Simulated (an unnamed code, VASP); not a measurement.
# GaN in VASP and in the unnamed code

```
Ga N
1.0
     3.18049    0.00000    0.00000
     0.00000    4.49789    0.00000
     0.00000    0.00000   19.18050
Ga N
3 3
Direct
  0.25000 0.09269 0.42539
  0.75000 0.63798 0.50000
  0.25000 0.09269 0.57461
  0.75000 0.89107 0.41530
  0.25000 0.39452 0.50000
  0.75000 0.89107 0.58470
```

Alike in both runs: task single point; functional r2SCAN; k mesh 8 × 6 × 1; occupations fermi-dirac, width 0.02 eV; no spin polarisation.

|  | VASP | unnamed code |
| --- | --- | --- |
| version | VASP 6.6.1 | unnamed code |
| potentials or method | VASP PAW PBE potentials, release 64 (Ga_d, N) | PAW with the unnamed code's default frozen-core files, scalar-relativistic |
| plane-wave cutoff (eV) | 520 | 500 |
| valence electrons in the cell | 54 | 54 |

```csv
,VASP,unnamed code,unnamed code less VASP
gap on the k mesh at the Fermi level (eV),1.57,1.58,+0.011
rms of the force components (eV/Å),0.036,0.004,-0.0322
```

VASP's potentials were made for PBE, not for r2SCAN. The functional is the same, so the differences come from potentials, cutoffs and numerics. The unnamed code's warnings: structure snapped to symmetry, xc potential rough in thin density.

Run times:

- unnamed code: 58 s of wall time on 2 threads of an Intel Xeon 6975P-C (Granite Rapids), started by `dft run input.yaml --threads 2 --pin off --max-ram 4096MiB --backend cpu --events-out ev --progress --plain --runs-dir out`.

Each time is that of a single run on a host shared with other jobs, which can slow it. A time includes anything else that the run computed. The unnamed code was a development build.
